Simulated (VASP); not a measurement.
Zn:

```
Zn
1.0
     2.22187   -1.28178    0.00000
     2.22187    1.28178    0.00000
    -1.55922    0.00000    7.15138
Zn
3
Direct
  0.77802 0.77802 0.33450
  0.22198 0.22198 0.66550
  0.00000 0.00000 0.00000
```

Base run:

* Program: VASP 6.6.1
* Functional: r2SCAN
* Potentials or basis: VASP PAW PBE potentials, release 64 (Zn)
* Cutoff: 520 eV
* k mesh: 12 × 12 × 4
* Occupations: fermi-dirac, width 0.05 eV
* Spin: no spin polarisation

Its results: band gap on the k mesh zero (bands 18 and 19 overlap by 4.48 eV); pressure 6.8 GPa; largest force 0.011 eV/Å.

Task: The run is repeated on the same cell with these changes: functional from r2SCAN to PBE; further incar settings from ALGO = Normal; EDIFF = 1e-06; NBANDS = 25 to ALGO = Fast; EDIFF = 1e-07; NBANDS = 25. What comes out?

Result: Band gap on the k mesh zero (bands 18 and 19 overlap by 4.36 eV); pressure 11.5 GPa; largest force 0.023 eV/Å.

Caveats: the cell stands under pressure; the PAW data sets were made with another functional, which shifts forces and pressure a little (at least some runs).

Wall times with 3 atoms in the input: PBE single point, 78 s on one MPI rank of AMD EPYC 9R45 (Zen 5); r2SCAN single point, 5.8 min on one MPI rank of Intel Xeon Platinum 8488C (Sapphire Rapids). Launch command: `mpirun -np 1 vasp_std > vasp.out`. Each time covers all that its run computed. The hosts were shared with other jobs, which can slow a run.
